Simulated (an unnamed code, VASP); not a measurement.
# TiAl in VASP and in the unnamed code

INCAR

```
SYSTEM = TiAl
ALGO = Fast
EDIFF = 1E-6
ENCUT = 520
ISIF = 2
ISMEAR = 0
LASPH = .True.
LCHARG = .False.
LREAL = .False.
LWAVE = .False.
NBANDS = 14
NELM = 60
PREC = Accurate
SIGMA = 0.15
```

Contents of KPOINTS:

```
k-points
0
Gamma
  16 16 16
  0 0 0
```

File POSCAR:

```
TiAl
1.0
    3.0401554582      0.0000000000      0.0000000000
    0.0000000000      3.0401554582      0.0000000000
    0.0000000000      0.0000000000      3.3979817557
Ti Al
1 1
Direct
    0.0000000000      0.0000000000      0.0000000000
    0.5000000000      0.5000000000      0.5000000000
```

Input for the unnamed code:

```yaml
crystal:
  lattice:
    - [3.0401554582, 0.0, 0.0]
    - [0.0, 3.0401554582, 0.0]
    - [0.0, 0.0, 3.3979817557]
  atoms:
    - { symbol: Ti, position: [0.0, 0.0, 0.0] }
    - { symbol: Al, position: [0.5, 0.5, 0.5] }
basis:
  ecutwfc: 520.0
kpoints:
  mp_grid: { grid: [16, 16, 16] }
hamiltonian:
  xc: lda
  pseudopotentials: { kind: paw, paw: { folder: soft_1 } }
scf:
  occupations: { method: gaussian, width: 0.15 }
output:
  forces: true
  stress: true
  eigenvalues: true
```

Alike in both runs: task single point; functional LDA; k mesh 16 × 16 × 16; occupations gaussian, width 0.15 eV; no spin polarisation.

```csv
,VASP,unnamed code
version,VASP 6.6.1,unnamed code
potentials or method,"VASP PAW LDA potentials, release 64 (Ti_sv, Al)","scalar-relativistic, plane waves, PAW"
plane-wave cutoff (eV),520,520
valence electrons in the cell,15,15
```

|  | VASP | unnamed code | unnamed code less VASP |
| --- | --- | --- | --- |
| gap on the k mesh at the Fermi level (eV) | none | none | - |
| pressure (GPa) | -3.2 | -3.4 | -0.17 |
| traceless stress, the component that is largest in VASP (GPa) | 5.60 | 5.59 | -0.008 |

The unnamed code warns that its potentials were made for another functional, while VASP's fit it. LDA's correlation is that of Perdew and Zunger in VASP and of Perdew and Wang (1992) in the unnamed code. A gap of «none» marks a metal or a gap that the smearing closes.

Time and hardware:

- unnamed code: 3.9 s of wall time on 1 thread of an AMD EPYC 9R45 (Zen 5), started by `dft run input.yaml --threads 1 --pin off --max-ram 2048MiB --backend cpu --events-out ev --progress --plain --runs-dir out`.

Each run was timed once on a shared host, so it is rough. A run may also have computed things that aren't shown. The unnamed code was a development build.
